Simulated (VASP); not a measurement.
A run of VASP 6.6.1 is set up as follows.

INCAR

```
ALGO     = Normal         # electronic algorithm
EDIFF    = 1E-6           # SCF threshold, eV
ENCUT    = 500            # plane-wave cutoff, eV
GGA      = PE             # functional
GGA_COMPAT= False        
ISIF     = 2              # what is computed and relaxed
ISMEAR   = 0              # smearing method
LASPH    = True           # aspherical terms in the spheres
LCHARG   = False          # write CHGCAR
LREAL    = False          # projectors in reciprocal space
LWAVE    = False          # write WAVECAR
NBANDS   = 16             # bands
NELM     = 120            # most SCF steps
PREC     = Accurate       # precision mode
SIGMA    = 0.02           # smearing width, eV
```

File KPOINTS:

```
k-points
0
Gamma
  10 10 10
```

The input POSCAR:

```
CdTe
1.0
    0.0000000000      3.3744118366      3.3744118366
    3.3744118366      0.0000000000      3.3744118366
    3.3744118366      3.3744118366      0.0000000000
Cd Te
1 1
Direct
    0.0000000000      0.0000000000      0.0000000000
    0.2500000000      0.2500000000      0.2500000000
```

Potentials or basis: VASP PAW PBE potentials, release 64 (Cd, Te).

The run is started by

```sh
$ cat potpaw_PBE.64/Cd/POTCAR potpaw_PBE.64/Te/POTCAR > POTCAR
$ mpirun -np 1 vasp_std > vasp.out
```

Question: What does it give for the pressure?

Answer: -1.7 GPa.

Question: What does it give for the band gap on the k mesh?

Answer: 0.41 eV.

Caveat: semilocal functionals underestimate gaps, and a narrow one can read as zero; spin-orbit coupling is left out, which moves the levels of the heavy elements. A hybrid or GW would open this gap; PBE tends to underestimate it.

The PBE single point behind this (2 atoms in its input) needed 21 s of wall time on one MPI rank of Intel Xeon 8481C. The host was shared with other jobs.
